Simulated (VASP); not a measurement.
Runs of VASP 6.6.1 on AgRh. The structure is that of space group P-6m2 (No. 187), or close to it. The cells are those of the table. 

| level | cell | k mesh | cutoff (eV) | grid for exact exchange (PRECFOCK) | share of exact exchange | screening parameter | gap on the mesh (eV) | pressure (GPa) | largest force (eV/Å) |
| --- | --- | --- | --- | --- | --- | --- | --- | --- | --- |
| PBE0 | a = 2.740, b = 2.740, c = 4.744 Å, angles 90.0, 90.0, 120.0°, 2 atoms | 6 × 6 × 4 | 520 | Normal | 0.25 | - | none | -0.3 | - |
| PBEsol | a = 2.778, b = 2.790, c = 4.809 Å, angles 90.0, 90.0, 120.4°, 2 atoms | 9 × 9 × 5 | 500 | - | - | - | none | -10.6 | 0.01 |
| HSE06 | a = 2.796, b = 2.796, c = 4.840 Å, angles 90.0, 90.0, 120.0°, 2 atoms | 6 × 6 × 4 | 520 | Normal | 0.25 | 0.2079 1/Å | none | (a) | - |
| PBE | a = 2.778, b = 2.778, c = 4.809 Å, angles 90.0, 90.0, 120.0°, 2 atoms | 9 × 9 × 5 | 500 | - | - | - | none | -2.3 | - |
| PBEsol | a = 2.778, b = 2.766, c = 4.809 Å, angles 90.0, 90.0, 119.6°, 2 atoms | 9 × 9 × 5 | 500 | - | - | - | none | -10.6 | 0.01 |

Alike in all rows: task single point; potentials or basis VASP PAW PBE potentials, release 64 (Ag, Rh_pv); no spin polarisation; smearing fermi-dirac 0.05 eV.

Task: Estimate the missing entries.

Result: (a) -8.7.

Caveats: some runs use coarse meshes; the PAW data sets were made with another functional, which shifts forces and pressure a little (at least some runs); the cell stands under tension (at least some runs).

A k mesh can miss the band edges, and the runs leave out spin-orbit coupling on Ag, Rh.

A gap of «none» marks levels without a gap at the run's occupations.

Wall times with 2 atoms in the input: PBE single point, 16 s; PBEsol single point (2 runs), 58 to 98 s each; HSE06 single point, 32 min; PBE0 single point, 54 min. They ran on one MPI rank of Intel Xeon 6975P-C (Granite Rapids) or Intel Xeon 8481C. Launch command: `mpirun -np 1 vasp_std > vasp.out`. Each time covers all that its run computed. The hosts were shared, so the times are rough.
